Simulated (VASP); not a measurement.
# Sc (Fm-3m) in VASP: relaxation of cell and atoms with r2SCAN

Aim: the relaxation of cell and atoms of Sc with r2SCAN.

Everything below comes from runs of VASP 6.6.1. Logs are shortened: lines on timing, memory, paths and dates and some standing lists are left out, and cuts for length are marked.

## (1) The cell of the first run

Symmetry: Fm-3m, No. 225, cubic system. The conventional cell has a = 4.648 Å, b = 4.648 Å, c = 4.648 Å, α = 90.00°, β = 90.00°, γ = 90.00°. Within 4.3 Å of Sc (site symmetry m-3m) lie 12 Sc at 3.29 Å.

This isn't the form of Sc at room conditions, which is hcp.

## (2) Relaxation of cell and atoms, r2SCAN

The input, POSCAR:

```
Sc
1.0
    0.0000000000      2.3241822249      2.3241822249
    2.3241822249      0.0000000000      2.3241822249
    2.3241822249      2.3241822249      0.0000000000
Sc
1
Direct
    0.0000000000      0.0000000000      0.0000000000
```

The input, INCAR.step1:

```
SYSTEM = Sc
PREC = Accurate ; ENCUT = 600
ISMEAR = 0 ; SIGMA = 0.1
LREAL = .False. ; LASPH = .True.
NELM = 60 ; GGA = PE
ALGO = Normal ; EDIFF = 1E-4
LWAVE = .True. ; LCHARG = .False.
```

The input, INCAR.step2:

```
SYSTEM = Sc
PREC = Accurate ; ENCUT = 600
EDIFF = 1E-7 ; ISMEAR = 0
SIGMA = 0.1 ; LREAL = .False.
LASPH = .True. ; NELM = 60
ALGO = Normal ; ISIF = 3
LWAVE = .False. ; LCHARG = .False.
METAGGA = R2SCAN ; LMIXTAU = .True.
IBRION = 2 ; NSW = 80
EDIFFG = -0.01 ; ISTART = 1
```

The input, KPOINTS:

```
regular mesh
0
Gamma
  16 16 16
  0 0 0
```

Potentials or basis: VASP PAW PBE potentials, release 64 (Sc_sv).

Run with:

```sh
$ cat potpaw_PBE.64/Sc_sv/POTCAR > POTCAR
$ cp INCAR.step1 INCAR
$ mpirun -np 1 vasp_std > vasp.out
$ cp INCAR.step2 INCAR
$ mpirun -np 1 vasp_std > vasp.out
```

OUTCAR:

```text
SYSTEM = Sc
   PREC = Accurate
   ENCUT = 600
   EDIFF = 1E-7
   ISMEAR = 0
   LREAL = .False.
   LASPH = .True.
   NELM = 60
   ISIF = 3
   METAGGA = R2SCAN
   IBRION = 2
   NSW = 80
   EDIFFG = -0.01
   ISTART = 1

 ion  position               nearest neighbor table
   1  0.000  0.000  0.000-

  LATTYP: Found a face centered cubic cell.
 ALAT       =     4.6483644498

  Lattice vectors:

 A1 = (   0.0000000000,   2.3241822249,   2.3241822249)
 A2 = (   2.3241822249,   0.0000000000,   2.3241822249)
 A3 = (   2.3241822249,   2.3241822249,   0.0000000000)

Analysis of symmetry for initial positions (statically):
=====================================================================
 Subroutine PRICEL returns:
 Original cell was already a primitive cell.

 Routine SETGRP: Setting up the symmetry group for a
 face centered cubic supercell.

 Subroutine GETGRP returns: Found 48 space group operations
 (whereof 48 operations were pure point group operations)
 out of a pool of 48 trial point group operations.

The static configuration has the point symmetry O_h .

Analysis of symmetry for dynamics (positions and initial velocities):
=====================================================================
 Subroutine PRICEL returns:
 Original cell was already a primitive cell.

 Routine SETGRP: Setting up the symmetry group for a
 face centered cubic supercell.

 Subroutine GETGRP returns: Found 48 space group operations
 (whereof 48 operations were pure point group operations)
 out of a pool of 48 trial point group operations.

The dynamic configuration has the point symmetry O_h .

 Subroutine INISYM returns: Found 48 space group operations
 (whereof 48 operations are pure point group operations),
 and found     1 'primitive' translations

----------------------------------------------------------------------------------------

                                     Primitive cell

  volume of cell :      25.1096

  direct lattice vectors                    reciprocal lattice vectors
     0.000000000  2.324182225  2.324182225    -0.215129431  0.215129431  0.215129431
     2.324182225  0.000000000  2.324182225     0.215129431 -0.215129431  0.215129431
     2.324182225  2.324182225  0.000000000     0.215129431  0.215129431 -0.215129431

  length of vectors
     3.286890024  3.286890024  3.286890024     0.372615105  0.372615105  0.372615105

  position of ions in fractional coordinates (direct lattice)
     0.000000000  0.000000000  0.000000000

  ion indices of the primitive-cell ions
   primitive index   ion index
                 1           1

----------------------------------------------------------------------------------------

 KPOINTS: regular mesh

Automatic generation of k-mesh.
 Grid dimensions read from file:
 generate k-points for:   16   16   16

 Generating k-lattice:

  Cartesian coordinates                     Fractional coordinates (reciprocal lattice)
    -0.013445589  0.013445589  0.013445589     0.062500000  0.000000000  0.000000000
     0.013445589 -0.013445589  0.013445589     0.000000000  0.062500000  0.000000000
     0.013445589  0.013445589 -0.013445589     0.000000000  0.000000000  0.062500000

  Length of vectors
     0.023288444  0.023288444  0.023288444

  Shift w.r.t. Gamma in fractional coordinates (k-lattice)
     0.000000000  0.000000000  0.000000000

 Subroutine IBZKPT returns following result:
 ===========================================

 Found    145 irreducible k-points:
[... 42 lines left out ...]
   LSORBIT =      F    spin-orbit coupling
   LASPH  =      T    aspherical Exc in radial PAW
   ENCUT  =  600.0 eV  44.10 Ry    6.64 a.u.   6.56  6.56  6.56*2*pi/ulx,y,z
   NELM   =     60;   NELMIN=  2; NELMDL=  0     # of ELM steps
   EDIFF  = 0.1E-06   stopping-criterion for ELM
   LREAL  =      F    real-space projection
   EDIFFG = -.1E-01   stopping-criterion for IOM
   NSW    =     80    number of steps for IOM
   IBRION =      2    ionic relax: 0-MD 1-quasi-New 2-CG
   NFREE  =      1    steps in history (QN), initial steepest desc. (CG)
   ISIF   =      3    stress and relaxation
   ISYM   =      2    0-nonsym 1-usesym 2-fastsym
   POTIM  = 0.5000    time-step for ionic-motion
   TEBEG  =    0.0;   TEEND  =   0.0 temperature during run
   PSTRESS=    0.0 pullay stress
   NELECT =      11.0000    total number of electrons
   NUPDOWN=      -1.0000    fix difference up-down
   EMIN   =  10.00;   EMAX   =-10.00  energy-range for DOS
   EFERMI =   0.00;   METHOD = LEGACY
   ISMEAR =     0;   SIGMA  =   0.10  broadening in eV -4-tet -1-fermi 0-gaus
   EFERMI_NEDOS =   21; number of points for ismear=-14 and -15
   IALGO  =     38    algorithm
   IMIX   =      4    mixing-type and parameters
     AMIX     =   0.40;   BMIX     =  1.00
     AMIX_MAG =   1.60;   BMIX_MAG =  1.00
  volume/ion in A,a.u.               =      25.11       169.45
  Fermi-wavevector in a.u.,A,eV,Ry     =   1.243347  2.349584 21.033394  1.545911
  Thomas-Fermi vector in A             =   2.377661
   LORBIT       =      0    0 simple, 1 ext, 2 COOP (PROOUT), +10 PAW based schemes
   METAGGA = R2SCAN    functional components
   LHFCALC =     F    Hartree Fock is set to
   AEXX    =    0.0000 exact exchange contribution
   IVDW    =     0    specifies the selected vdW correction
   LEPSILON=     F    determine dielectric tensor
   LRPA    =     F    only Hartree local field effects (RPA)
 conjugate gradient relaxation of ions
 non-spin polarized calculation
 Gauss-broadening in eV      SIGMA  =   0.10
  energy-cutoff  :      600.00
  volume of cell :       25.11
 maximum number of plane-waves:       872
 NGX is ok and might be reduce to    28
   NGX = 13   NGY = 13   NGZ = 13

--------------------------------------- Ionic step        1  -------------------------------------------

 number of electron      10.9999999 magnetization

 Free energy of the ion-electron system (eV)
  ---------------------------------------------------
  ext. energy  EPLUGINS =         0.00000000
  ---------------------------------------------------
  free energy    TOTEN  =       -11.30252435 eV

  energy without entropy =      -11.29259744  energy(sigma->0) =      -11.29756089

------------------------ aborting loop because EDIFF is reached ----------------------------------------

  FORCE on cell =-STRESS in cart. coord.  units (eV):
  Direction    XX          YY          ZZ          XY          YZ          ZX
  --------------------------------------------------------------------------------------
  -------------------------------------------------------------------------------------
  Total        0.0330118      0.0330118      0.0330118      0.0000000     -0.0000000      0.0000000
  in kB        2.1063943      2.1063943      2.1063943      0.0000000     -0.0000000      0.0000000
  external PRESSURE =       2.1063943 kB  Pullay stress =       0.0000000 kB

 VOLUME and BASIS-vectors are now :
 -----------------------------------------------------------------------------
  energy-cutoff  :      600.00
  volume of cell :       25.11
      direct lattice vectors                 reciprocal lattice vectors
     0.000000000  2.324182225  2.324182225    -0.215129431  0.215129431  0.215129431
     2.324182225  0.000000000  2.324182225     0.215129431 -0.215129431  0.215129431
     2.324182225  2.324182225  0.000000000     0.215129431  0.215129431 -0.215129431

 POSITION                                       TOTAL-FORCE (eV/Angst)
 -----------------------------------------------------------------------------------
      0.00000      0.00000      0.00000         0.000000      0.000000      0.000000
 -----------------------------------------------------------------------------------
    total drift:                               -0.000000     -0.000000     -0.000000

  FREE ENERGIE OF THE ION-ELECTRON SYSTEM (eV)
  ---------------------------------------------------
  free  energy   TOTEN  =       -11.3025243487 eV

  energy  without entropy=      -11.2925974375  energy(sigma->0) =      -11.29756089

--------------------------------------- Ionic step        2  -------------------------------------------

 number of electron      11.0000000 magnetization

 Free energy of the ion-electron system (eV)
  ---------------------------------------------------
  ext. energy  EPLUGINS =         0.00000000
  ---------------------------------------------------
  free energy    TOTEN  =       -11.30258313 eV

  energy without entropy =      -11.29264126  energy(sigma->0) =      -11.29761220

 E-fermi :   3.6364     XC(G=0): -10.5134

 val. band max:        3.6362960217   @ k =   0.4375   0.1875   0.0000
 cond. band min:       3.6396111259   @ k =  -0.4375   0.0625   0.0000
 fundamental gap:      0.0033151042
 Fermi energy:         3.6364074935

 k-point     1 :       0.0000    0.0000    0.0000
  band No.  band energies     occupation
      1     -47.9872      2.00000
      2     -25.4324      2.00000
      3     -25.4324      2.00000
      4     -25.4324      2.00000
      5      -1.8847      2.00000
      6       5.4009      0.00000
      7       5.4009      0.00000
      8       5.4009      0.00000
      9       6.8181      0.00000
[... 265 lines left out ...]
 k-point    24 :      -0.0625    0.0625    0.0000
  band No.  band energies     occupation
      1     -47.9817      2.00000
      2     -25.4683      2.00000
      3     -25.4429      2.00000
      4     -25.4350      2.00000
      5      -1.6146      2.00000
      6       5.1933      0.00000
      7       5.4973      0.00000
      8       5.4979      0.00000
      9       6.6803      0.00000

 [... further k-points ...]
[... 5 lines left out ...]
  --------------------------------------------------------------------------------------
  -------------------------------------------------------------------------------------
  Total       -0.0060729     -0.0060729     -0.0060729      0.0000000      0.0000000      0.0000000
  in kB       -0.3856482     -0.3856482     -0.3856482      0.0000000      0.0000000      0.0000000
  external PRESSURE =      -0.3856482 kB  Pullay stress =       0.0000000 kB

 VOLUME and BASIS-vectors are now :
 -----------------------------------------------------------------------------
  energy-cutoff  :      600.00
  volume of cell :       25.23
      direct lattice vectors                 reciprocal lattice vectors
    -0.000000000  2.327883667  2.327883667    -0.214787365  0.214787365  0.214787365
     2.327883667 -0.000000000  2.327883667     0.214787365 -0.214787365  0.214787365
     2.327883667  2.327883667  0.000000000     0.214787365  0.214787365 -0.214787365

 POSITION                                       TOTAL-FORCE (eV/Angst)
 -----------------------------------------------------------------------------------
      0.00000      0.00000      0.00000         0.000000      0.000000      0.000000
 -----------------------------------------------------------------------------------
    total drift:                               -0.000000     -0.000000     -0.000000

  FREE ENERGIE OF THE ION-ELECTRON SYSTEM (eV)
  ---------------------------------------------------
  free  energy   TOTEN  =       -11.3025831345 eV

  energy  without entropy=      -11.2926412567  energy(sigma->0) =      -11.29761220

 reached required accuracy - stopping structural energy minimisation
```

Run time: 2.8 min. Hardware: 1 thread of Intel Xeon 6975P-C (Granite Rapids), shared host; peak memory 0.2 GiB.

What came out:

* Free energy: -11.3026 eV
* Relaxed volume: 25.23 Å³/atom
* Relaxed cell: a = 3.292 Å, b = 3.292 Å, c = 3.292 Å, α = 60.00°, β = 60.00°, γ = 60.00°
* Space group after relaxing (to 0.1 Å): Fm-3m (No. 225)
* Energy gained by relaxing: 0.1 meV/atom
* Ionic steps: 2
* Pressure after relaxing: 0.0 GPa
* Band gap on the k mesh: zero (an odd number of electrons rules out a gap without spin polarisation)

Final structure:
```
Sc
1.0
     0.00000    2.32788    2.32788
     2.32788    0.00000    2.32788
     2.32788    2.32788    0.00000
Sc
1
Cartesian
  0.0000 0.0000 0.0000
```

Levels at points of the mesh, in eV from the Fermi level:
```
           k point  band 1  band 2  band 3  band 4  band 5  band 6  band 7  band 8  band 9
(0.00, 0.00, 0.00)  -51.62  -29.07  -29.07  -29.07   -5.52    1.76    1.76    1.76    3.18
(0.50, 0.00, 0.00)  -51.57  -29.45  -29.12  -29.12   -1.80    0.01    1.65    1.65    4.05
(0.50, 0.50, 0.00)  -51.55  -29.42  -29.20  -29.20   -1.53   -0.55    1.79    4.06    4.27
```

Caveat: the PAW data sets were made with another functional, which shifts forces and pressure a little. Zero-point motion and thermal expansion aren't in these numbers.
